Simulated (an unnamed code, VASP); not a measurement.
## One calculation of HfMg3Cu, two programs

```xyz
5
Lattice="3.6718 0.0000 0.0000 0.0000 3.6718 0.0000 0.0000 0.0000 8.2949" Properties=species:S:1:pos:R:3 pbc="T T T"
Mg    1.8359    1.8359    4.1474
Mg    0.0000    0.0000    2.4418
Mg    0.0000    0.0000    5.8531
Hf    1.8359    1.8359    0.0000
Cu    0.0000    0.0000    0.0000
```

Alike in both runs: task relaxation of cell and atoms; functional PBE; k mesh 6 × 6 × 2; occupations gaussian, width 0.1 eV; no spin polarisation.

|  | VASP | unnamed code |
| --- | --- | --- |
| version | VASP 6.6.1 | unnamed code |
| potentials or method | VASP PAW PBE potentials, release 64 (Mg, Hf_pv, Cu) | scalar-relativistic, plane waves, PAW |
| plane-wave cutoff (eV) | 600 | 420 |
| valence electrons in the cell | 27 | 75 |

|  | VASP | unnamed code | unnamed code less VASP |
| --- | --- | --- | --- |
| gap on the k mesh at the Fermi level, each at its own relaxed structure (eV) | none | none | - |
| relaxed volume (Å³/atom) | 22.11 | 22.15 | +0.039 |
| relaxed length of the cell vector where the two differ most in proportion (Å) | 8.351 | 8.304 | -0.0467 |

A gap of «none» marks a metal or a gap that the smearing closes. VASP's potentials hold 27 valence electrons a cell and the unnamed code's 75, so a difference there can come from the potentials and not from the codes.

The k mesh is coarse, so the values compare programs but aren't converged. Spin-orbit coupling is off throughout.

Run times:

- unnamed code: 22 s of wall time on 1 thread of an Intel Xeon at 2.7 GHz, started by `dft run input.yaml --threads 1 --pin off --max-ram 2560MiB --backend cpu --events-out ev --progress --plain --runs-dir out`.

Each time is that of a single run on a host shared with other jobs, which can slow it. The unnamed code's time covers its whole relaxation, of 4 steps. The unnamed code was a development build.
